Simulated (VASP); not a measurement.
Set up this calculation in VASP 6.6.1, as the native input.

```yaml
Task: single point
Functional: LDA
Potentials_or_basis: VASP PAW LDA potentials, release 64 (Al, O)
Cutoff: 600 eV
k_mesh: 8 × 8 × 8
Occupations: gaussian, width 0.02 eV
Spin: no spin polarisation
Dipole_correction: no
Further_INCAR_settings: ALGO = Normal; EDIFF = 1e-06; NBANDS = 20
```

The structure of Al2O3 lies in POSCAR:

```
Al2O3
1.0
    1.4508149000      0.8376282667      5.7667140000
   -1.4508149000      0.8376282667      5.7667140000
    0.0000000000     -1.6752575000      5.7667140000
Al O
2 3
Direct
    0.8070610000      0.8070610000      0.8070610000
    0.3067400000      0.3067400000      0.3067400000
    0.9718270000      0.9718270000      0.9718270000
    0.4178760000      0.4178760000      0.4178760000
    0.1934950000      0.1934950000      0.1934950000
```

These files were run (other wordings do the same):

INCAR

```
SYSTEM = Al2O3
PREC = Accurate
ENCUT = 600
EDIFF = 1E-6
ISMEAR = 0
SIGMA = 0.02
LREAL = .FALSE.
LASPH = .TRUE.
NELM = 120
ALGO = Normal
ISIF = 2
LWAVE = .FALSE.
LCHARG = .TRUE.
LELF = .TRUE.
LVHAR = .TRUE.
NBANDS = 20
GGA_COMPAT = .FALSE.
```

KPOINTS

```
Automatic mesh
0
G
  8 8 8
  0 0 0
```

Potentials or basis: VASP PAW LDA potentials, release 64 (Al, O).

Command:

```console
$ cat potpaw_LDA.64/Al/POTCAR potpaw_LDA.64/O/POTCAR > POTCAR
$ mpirun -np 1 vasp_std > vasp.out
```

It gave:

```json
{
 "Pressure": "15.8 GPa",
 "Largest force": "0.382 eV/Å",
 "Band gap on the k mesh": "4.97 eV"
}
```

Caveat: the stress differs along the axes, from 3 to 22 GPa.

Run time: 2.1 min on 1 thread of Intel Xeon 8481C (shared host), peak memory 0.27 GiB.
